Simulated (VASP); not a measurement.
Runs of VASP 6.6.1 on Ta. The structure is that of space group Fd-3m (No. 227), or close to it. The cells are those of the table. 

| task | cell | gap on the mesh (eV) | pressure (GPa) |
| --- | --- | --- | --- |
| electric field gradients | a = 4.354 Å, angles 60.0°, 2 atoms | none | -1.7 |
| single point | a = 4.245 Å, angles 60.0°, 2 atoms | none | 4.0 |
| electric field gradients | a = 4.245 Å, angles 60.0°, 2 atoms | none | 4.0 |
| electric field gradients | a = 4.318 Å, angles 60.0°, 2 atoms | none | 0.0 |
| single point | a = 4.318 Å, angles 60.0°, 2 atoms | none | 0.0 |
| single point | a = 4.282 Å, angles 60.0°, 2 atoms | none | 1.9 |
| electric field gradients | a = 4.282 Å, angles 60.0°, 2 atoms | none | 1.9 |
| electric field gradients | a = 4.389 Å, angles 60.0°, 2 atoms | none | (a) |

Alike in all rows: level PBE; potentials or basis VASP PAW PBE potentials, release 64 (Ta_pv); no spin polarisation; k mesh 9 × 9 × 9; cutoff (eV) 520; smearing fermi-dirac 0.03 eV.

Fill in the values left out.

(a) -3.2.

Caveats: spin-orbit coupling is left out, which moves the levels of the heavy elements.

A k mesh can miss the band edges, and the runs leave out spin-orbit coupling on Ta.

A gap of «none» marks levels without a gap at the run's occupations.

Timing: 8 timed runs behind this (inputs of 2 atoms) took 34 to 61 s of wall time each (median 40 s), on one MPI rank of Intel Xeon 8259CL. Launch command: `mpirun -np 1 vasp_std > vasp.out`. The hosts were shared, so the times are rough.
